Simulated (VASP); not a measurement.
# CoW3 (Fm-3m) in VASP: further runs, part 2 of 2

VASP 6.6.1.

### Step 3. Relaxation of cell and atoms, PBEsol, collinear spin

This run uses another cell than the first one, of 14.56 Å³/atom.

INCAR reads:

```
PREC     = Accurate       # precision mode
ENCUT    = 600            # plane-wave cutoff, eV
EDIFF    = 1E-6           # SCF threshold, eV
ISMEAR   = 0              # smearing method
SIGMA    = 0.1            # smearing width, eV
LREAL    = F              # projectors in reciprocal space
LASPH    = T              # aspherical terms in the spheres
NELM     = 150            # most SCF steps
ALGO     = Normal         # electronic algorithm
ISIF     = 3              # what is computed and relaxed
LWAVE    = F              # write WAVECAR
LCHARG   = F              # write CHGCAR
ISPIN    = 2              # spin polarisation
MAGMOM   = 0.16 0.16 0 1.37 # initial moments
LORBIT   = 11             # projections on sites
LMAXMIX  = 4              # l up to which the mixer works
GGA      = PS             # functional
IBRION   = 2              # ionic algorithm
NSW      = 100            # ionic steps
EDIFFG   = -0.01          # ionic threshold
KPAR     = 4
```

KPOINTS reads:

```
Automatic mesh
0
Gamma
  12 12 12
```

POSCAR reads:

```
CoW3
1.0
    0.0000000000      3.0767554381      3.0767554381
    3.0767554381      0.0000000000      3.0767554381
    3.0767554381      3.0767554381      0.0000000000
W Co
3 1
Direct
    0.2500000000      0.2500000000      0.2500000000
    0.7500000000      0.7500000000      0.7500000000
    0.5000000000      0.5000000000      0.5000000000
    0.0000000000      0.0000000000      0.0000000000
```

Potentials or basis: VASP PAW PBE potentials, release 64 (W_sv, Co).

Run with:

```
$ cat potpaw_PBE.64/W_sv/POTCAR potpaw_PBE.64/Co/POTCAR > POTCAR
$ mpirun -np 4 vasp_std > vasp.out
```

OUTCAR:

```text
PREC = Accurate
   ENCUT = 600
   EDIFF = 1E-6
   ISMEAR = 0
   LREAL = F
   LASPH = T
   NELM = 150
   ISIF = 3
   ISPIN = 2
   LORBIT = 11
   GGA = PS
   IBRION = 2
   NSW = 100
   EDIFFG = -0.01

 ion  position               nearest neighbor table
   1  0.250  0.250  0.250-   4 2.66   4 2.66   4 2.66   3 2.66   4 2.66   3 2.66   3 2.66   3 2.66
                             2 3.08   2 3.08   2 3.08   2 3.08   2 3.08   2 3.08
   2  0.750  0.750  0.750-   3 2.66   3 2.66   3 2.66   3 2.66   4 2.66   4 2.66   4 2.66   4 2.66
                             1 3.08   1 3.08   1 3.08   1 3.08   1 3.08   1 3.08
   3  0.500  0.500  0.500-   1 2.66   1 2.66   1 2.66   1 2.66   2 2.66   2 2.66   2 2.66   2 2.66
                             4 3.08   4 3.08   4 3.08   4 3.08   4 3.08   4 3.08
   4  0.000  0.000  0.000-   2 2.66   2 2.66   2 2.66   1 2.66   2 2.66   1 2.66   1 2.66   1 2.66
                             3 3.08   3 3.08   3 3.08   3 3.08   3 3.08   3 3.08

  LATTYP: Found a face centered cubic cell.
 ALAT       =     6.1535108762

  Lattice vectors:

 A1 = (   0.0000000000,   3.0767554381,   3.0767554381)
 A2 = (   3.0767554381,   0.0000000000,   3.0767554381)
 A3 = (   3.0767554381,   3.0767554381,   0.0000000000)

Analysis of symmetry for initial positions (statically):
=====================================================================
 Subroutine PRICEL returns:
 Original cell was already a primitive cell.

 Routine SETGRP: Setting up the symmetry group for a
 face centered cubic supercell.

 Subroutine GETGRP returns: Found 48 space group operations
 (whereof 48 operations were pure point group operations)
 out of a pool of 48 trial point group operations.
[... 261 lines left out ...]

 number of electron      51.0000003 magnetization      -0.0043881

 Free energy of the ion-electron system (eV)
  ---------------------------------------------------
  ext. energy  EPLUGINS =         0.00000000
  ---------------------------------------------------
  free energy    TOTEN  =       -48.09162373 eV

  energy without entropy =      -48.06685169  energy(sigma->0) =      -48.07923771

 E-fermi :  11.1427     XC(G=0): -13.7783

 val. band max:       11.1272634810   @ k =   0.4167   0.1667   0.0000
 cond. band min:      11.1435514941   @ k =   0.3333   0.0000   0.0000
 fundamental gap:      0.0162880131
 Fermi energy:        11.1427410134

 spin component 1

 k-point     1 :       0.0000    0.0000    0.0000
  band No.  band energies     occupation
      1     -62.9774      1.00000
      2     -62.9070      1.00000
      3     -62.4512      1.00000
      4     -27.3490      1.00000
      5     -27.3490      1.00000
      6     -27.3490      1.00000
[... 805 lines left out ...]
     30      13.7821      0.00000
     31      13.8064      0.00000

 [... further k-points ...]

 spin component 2

 k-point     1 :       0.0000    0.0000    0.0000
  band No.  band energies     occupation
      1     -62.9776      1.00000
      2     -62.9072      1.00000
      3     -62.4513      1.00000
      4     -27.3492      1.00000
      5     -27.3492      1.00000
      6     -27.3492      1.00000
[... 838 lines left out ...]
  FREE ENERGIE OF THE ION-ELECTRON SYSTEM (eV)
  ---------------------------------------------------
  free  energy   TOTEN  =       -48.0916237283 eV

  energy  without entropy=      -48.0668516861  energy(sigma->0) =      -48.07923771

 reached required accuracy - stopping structural energy minimisation

 total charge

# of ion       s       p       d       tot
------------------------------------------
    1        2.410   6.335   3.329  12.074
    2        2.410   6.335   3.329  12.074
    3        2.469   6.308   3.544  12.321
    4        0.453   0.561   7.323   8.337
--------------------------------------------------
tot          7.743  19.540  17.525  44.807

 magnetization (x)

# of ion       s       p       d       tot
------------------------------------------
    1        0.000  -0.000  -0.001  -0.001
    2        0.000  -0.000  -0.001  -0.001
    3       -0.000  -0.000  -0.000  -0.000
    4       -0.000  -0.000  -0.005  -0.005
--------------------------------------------------
tot         -0.000  -0.000  -0.006  -0.006
```

OSZICAR:

```text
N       E                     dE             d eps       ncg     rms          rms(c)
DAV:   1     0.634807808280E+03    0.63481E+03   -0.30800E+04  8968   0.217E+03
DAV:   2    -0.108966479675E+02   -0.64570E+03   -0.63277E+03  9124   0.622E+02
[... 40 lines left out ...]
DAV:   5    -0.480934871502E+02    0.27333E-02   -0.13466E-02 11080   0.916E-01    0.529E-01
DAV:   6    -0.480917462136E+02    0.17409E-02   -0.52062E-03 12149   0.760E-01    0.138E-01
DAV:   7    -0.480916481050E+02    0.98109E-04   -0.57751E-04  9785   0.223E-01    0.496E-02
DAV:   8    -0.480916260040E+02    0.22101E-04   -0.12592E-04 11009   0.717E-02    0.350E-02
DAV:   9    -0.480916236777E+02    0.23264E-05   -0.22424E-05 11507   0.465E-02    0.126E-02
DAV:  10    -0.480916237283E+02   -0.50676E-07   -0.38289E-07  5432   0.522E-03
   3 F= -.48091624E+02 E0= -.48079238E+02  d E =-.317506E-02  mag=    -0.0043
```

Run time: 5.1 min. Hardware: 4 MPI ranks of Oxide Virtual Turin-like, shared host; peak memory 0.39 GiB.

What came out:

| Property | Result |
| --- | --- |
| Free energy | -48.0916 eV |
| Relaxed volume | 14.45 Å³/atom |
| Relaxed cell | a = 4.340 Å, b = 4.340 Å, c = 4.340 Å, α = 60.00°, β = 60.00°, γ = 60.00° |
| Space group after relaxing (to 0.1 Å) | Fm-3m (No. 225) |
| Energy gained by relaxing | 0.8 meV/atom |
| Ionic steps | 3 |
| Pressure after relaxing | 0.0 GPa |
| Net moment | 0.00 μB per cell |
| Valence electrons inside the program's atomic spheres | W 12.07, 12.32 (each value once); Co 8.34 |

Step by step:
```csv
step,energy change (eV),largest force (eV/Å),pressure (GPa),volume (Å³)
1,0.0000,0.0000,-2.31,58.25
2,0.0254,0.0000,7.18,56.50
3,-0.0032,0.0000,-0.04,57.81
```

Final structure:
```
CELL_PARAMETERS angstrom
0.00000 3.06892 3.06892
3.06892 0.00000 3.06892
3.06892 3.06892 0.00000
ATOMIC_POSITIONS crystal
W 0.25000 0.25000 0.25000
W 0.75000 0.75000 0.75000
W 0.50000 0.50000 0.50000
Co 0.00000 0.00000 0.00000
```

Caveat: the moments typed at the start vanished in this run; the PAW data sets were made with another functional, which shifts forces and pressure a little; spin-orbit coupling is left out, which moves the levels of the heavy elements.
